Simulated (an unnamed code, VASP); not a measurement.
**F in VASP and in the unnamed code**

```xyz
4
Lattice="3.3117 -1.7852 -0.2554 3.3117 1.7852 -0.2554 -2.5255 0.0000 7.1638" Properties=species:S:1:pos:R:3 pbc="T T T"
F     0.3246    0.0000    0.6301
F     3.7733    0.0000    6.0228
F     1.8227    0.0000    3.9970
F     2.2752    0.0000    2.6559
```

Change from the starting cell: volume 20.600 Å^3 an atom, stretch along a over the lengths across it, relative to the relaxed cell 1.0662.

Alike in both runs: task single point; functional PBEsol; k mesh 4 × 4 × 2; occupations gaussian, width 0.05 eV; no spin polarisation.

|  | VASP | unnamed code |
| --- | --- | --- |
| version | VASP 6.6.1 | unnamed code |
| potentials or method | VASP PAW PBE potentials, release 64 (F_h) | scalar-relativistic, plane waves, PAW |
| plane-wave cutoff (eV) | 1350 | 520 |
| valence electrons in the cell | 28 | 28 |

|  | VASP | unnamed code | unnamed code less VASP |
| --- | --- | --- | --- |
| gap on the k mesh at the Fermi level (eV) | 2.97 | 2.97 | +0.003 |
| least direct gap on the mesh (eV) | 3.05 | 3.05 | +0.003 |
| pressure (GPa) | -1.5 | -1.1 | +0.39 |
| traceless stress, the component that is largest in VASP (GPa) | -1.50 | -1.60 | -0.109 |
| rms of the force components (eV/Å) | 0.311 | 0.322 | +0.0114 |

VASP's potentials were made for PBE, not for PBEsol. Atom by atom the forces differ by 0.011 eV/Å (rms over components).

The k mesh is coarse, so the values compare programs but aren't converged.

Cost of the runs:

- unnamed code: 1.1 s of wall time on 1 thread of an Intel Xeon at 2.8 GHz (Skylake/Cascade Lake), started by `dft run input.yaml --threads 1 --pin off --max-ram 2048MiB --backend cpu --events-out ev --progress --plain --runs-dir out`.

Each run was timed once on a shared host, so it is rough. A time includes anything else that the run computed. The unnamed code was a development build. These times show the scale of the cost.
